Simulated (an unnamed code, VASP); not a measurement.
## MoS2: VASP beside the unnamed code

```
Mo S
1.0
     3.29994    0.00000    0.00000
    -1.64997    2.85783    0.00000
     0.00000    0.00000   12.93333
Mo S
2 4
Direct
  0.33333 0.66667 0.25000
  0.66667 0.33333 0.75000
  0.66667 0.33333 0.36761
  0.66667 0.33333 0.13239
  0.33333 0.66667 0.86761
  0.33333 0.66667 0.63239
```

Change from the starting cell: hydrostatic strain +4.0%.

Alike in both runs: task single point; functional HSE06; k mesh 6 × 6 × 2; no spin polarisation.

```csv
,VASP,unnamed code
version,VASP 6.6.1,unnamed code
potentials or method,"VASP PAW PBE potentials, release 64 (Mo_sv, S)","plane waves, PAW"
plane-wave cutoff (eV),520,420
occupations,"gaussian, width 0.01 eV",fixed
valence electrons in the cell,52,52
```

```csv
,VASP,unnamed code,unnamed code less VASP
gap on the k mesh at the Fermi level (eV),0.85,0.83,-0.017
pressure (GPa),-9.2,-9.0,+0.18
"traceless stress, the component that is largest in VASP (GPa)",6.45,6.52,+0.078
rms of the force components (eV/Å),0.191,0.178,-0.0126
```

Atom by atom the forces differ by 0.013 eV/Å (rms over components). The unnamed code's warnings: stress exchange threshold loose, stress scf threshold loose.

Cost of the runs:

- unnamed code: 26 s of wall time on 1 NVIDIA H100 GPU, with 2 threads of an AMD EPYC 7R13 (Zen 3).

Each run was timed once on a host shared with other jobs, which can slow it. A time includes anything else that the run computed. The unnamed code was a development build. These times show the scale of the cost.
